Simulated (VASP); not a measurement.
Input of a VASP 6.6.1 run:

The input INCAR:

```
PREC = Accurate
ENCUT = 520
EDIFF = 1E-6
ISMEAR = -1
SIGMA = 0.08
LREAL = False
LASPH = True
NELM = 80
ALGO = Normal
ISIF = 2
LWAVE = False
LCHARG = True
LELF = True
LVHAR = True
NBANDS = 14
```

The input KPOINTS:

```
regular mesh
0
Gamma
  10 10 10
```

Contents of POSCAR:

```
Na
1.0
    0.0000000000      3.0692168154      3.0692168154
    3.0692168154      0.0000000000      3.0692168154
    3.0692168154      3.0692168154      0.0000000000
Na
2
Direct
   -0.1250000000     -0.1250000000     -0.1250000000
    0.1250000000      0.1250000000      0.1250000000
```

Potentials or basis: VASP PAW LDA potentials, release 64 (Na_pv).

The run is started by

```bash
$ cat potpaw_LDA.64/Na_pv/POTCAR > POTCAR
$ mpirun -np 1 vasp_std > vasp.out
```

Problem. Predict the pressure.

Solution. 4.4 GPa.

Problem. Estimate the band gap on the k mesh.

Solution. Zero (bands 7 and 8 overlap by 1.55 eV).

Caveat: the cell stands under pressure.

The LDA single point behind this (2 atoms in its input) took 16 s of wall time on one MPI rank of Intel Xeon Platinum 8275CL (Skylake/Cascade Lake). The host was shared with other jobs.
